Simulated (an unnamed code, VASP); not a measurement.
**LiC4 in VASP and in the unnamed code**

Contents of INCAR:

```
SYSTEM = LiC4
PREC = Accurate
ENCUT = 910
EDIFF = 1E-7
ISMEAR = 0
SIGMA = 0.1
LREAL = .FALSE.
LASPH = .TRUE.
NELM = 120
ALGO = Normal
ISIF = 3
LWAVE = .FALSE.
LCHARG = .FALSE.
GGA = PE
IBRION = 2
NSW = 90
EDIFFG = -0.04
GGA_COMPAT = .FALSE.
NELMIN = 4
```

File KPOINTS:

```
Automatic mesh
0
G
  4 4 6
  0 0 0
```

Contents of POSCAR:

```
LiC4
1.0
    3.7160365700     -3.7160365700      0.0000000000
    3.7160365700      3.7160365700      0.0000000000
    0.0000000000      0.0000000000      3.4159250600
Li C
1 4
Direct
    0.0000000000      0.0000000000      0.0000000000
    0.6950000000      0.3050000000      0.0000000000
    0.3050000000      0.6950000000      0.0000000000
    0.8050000000      0.8050000000      0.5000000000
    0.1950000000      0.1950000000      0.5000000000
```

Input for the unnamed code:

```yaml
crystal:
  lattice:
    - [3.71603657, -3.71603657, 0.0]
    - [3.71603657, 3.71603657, 0.0]
    - [0.0, 0.0, 3.41592506]
  atoms:
    - { symbol: Li, position: [0.0, 0.0, 0.0] }
    - { symbol: C, position: [0.695, 0.305, 0.0] }
    - { symbol: C, position: [0.305, 0.695, 0.0] }
    - { symbol: C, position: [0.805, 0.805, 0.5] }
    - { symbol: C, position: [0.195, 0.195, 0.5] }
basis:
  ecutwfc: 420
kpoints:
  mp_grid: { grid: [4, 4, 6] }
hamiltonian:
  xc: pbe
scf:
  occupations: { method: gaussian, width: 0.1 }
  lower_state_search: "off"
output:
  forces: true
  stress: true
  eigenvalues: true
relax:
  adjacent_minimum: "off"
  f_tol: 0.04
  max_steps: 70
  cell: { stress_tol: 0.4 }
```

Change from the starting cell: ordered vacancies on the cation sites of rutile (Cmmm, No. 65).

Alike in both runs: task relaxation of cell and atoms; functional PBE; k mesh 4 × 4 × 6; occupations gaussian, width 0.1 eV; no spin polarisation.

|  | VASP | unnamed code |
| --- | --- | --- |
| version | VASP 6.6.1 | unnamed code |
| potentials or method | VASP PAW PBE potentials, release 64 (Li_sv, C_h), cutoff 910 eV | scalar-relativistic, plane waves, PAW |
| valence electrons in the cell | 19 | 19 |

```csv
,VASP,unnamed code,unnamed code less VASP
"gap on the k mesh at the Fermi level, each at its own relaxed structure (eV)",none,none,-
relaxed volume (Å³/atom),9.58,8.95,-0.630
relaxed cell length with the largest relative difference (Å),3.083,2.374,-0.7093
```

A gap of «none» marks a metal or a gap that the smearing closes. One of these differences is far larger than is usual between the two programs; its cause wasn't traced.

Noted on VASP's run: the cutoff is short for stress, so the pressure is rough; the volume moved by over 15 %.

Cost of the runs:

- unnamed code: 49 s of wall time on 1 thread of an Arm Neoverse V1, started by `dft run input.yaml --threads 1 --pin off --max-ram 2048MiB --backend cpu --events-out ev --progress --plain --runs-dir out`.

Each run was timed once on a shared host, so it is rough. The unnamed code's time covers its whole relaxation, of 18 steps. The unnamed code was a development build.
